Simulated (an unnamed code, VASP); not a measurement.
Two plane-wave programs on InP

INCAR

```
SYSTEM = InP
PREC = Accurate
ENCUT = 500
EDIFF = 1E-6
ISMEAR = 0
SIGMA = 0.1
LREAL = .False.
LASPH = .True.
NELM = 120
ALGO = Normal
ISIF = 2
LWAVE = .False.
LCHARG = .True.
GGA = PE
LELF = .True.
LVHAR = .True.
NBANDS = 16
GGA_COMPAT = .False.
```

The input KPOINTS:

```
Automatic mesh
0
Gamma
  12 12 12
  0 0 0
```

File POSCAR:

```
InP
1.0
    0.0000000000      2.9461887000      2.9461887000
    2.9461887000      0.0000000000      2.9461887000
    2.9461887000      2.9461887000      0.0000000000
In P
1 1
Direct
    0.0000000000      0.0000000000      0.0000000000
    0.5000000000      0.5000000000      0.5000000000
```

Input for the unnamed code:

```yaml
crystal:
  lattice:
    - [0.0, 2.9461887, 2.9461887]
    - [2.9461887, 0.0, 2.9461887]
    - [2.9461887, 2.9461887, 0.0]
  atoms:
    - { symbol: In, position: [0.0, 0.0, 0.0] }
    - { symbol: P, position: [0.5, 0.5, 0.5] }
basis:
  ecutwfc: 420
kpoints:
  mp_grid: { grid: [12, 12, 12] }
hamiltonian:
  xc: pbe
scf:
  occupations: { method: gaussian, width: 0.1 }
output:
  forces: true
  stress: true
  eigenvalues: true
```

Alike in both runs: task single point; functional PBE; k mesh 12 × 12 × 12; occupations gaussian, width 0.1 eV; no spin polarisation.

|  | VASP | unnamed code |
| --- | --- | --- |
| version | VASP 6.6.1 | unnamed code |
| potentials or method | VASP PAW PBE potentials, release 64 (In_d, P) | scalar-relativistic, plane waves, PAW |
| plane-wave cutoff (eV) | 500 | 420 |
| valence electrons in the cell | 18 | 18 |

```tsv
	VASP	unnamed code	unnamed code less VASP
gap on the k mesh at the Fermi level (eV)	none	none	-
pressure (GPa)	-8.7	-8.6	+0.04
```

A gap of «none» marks a metal or a gap that the smearing closes. The functional is the same, so the differences come from potentials, cutoffs and numerics.
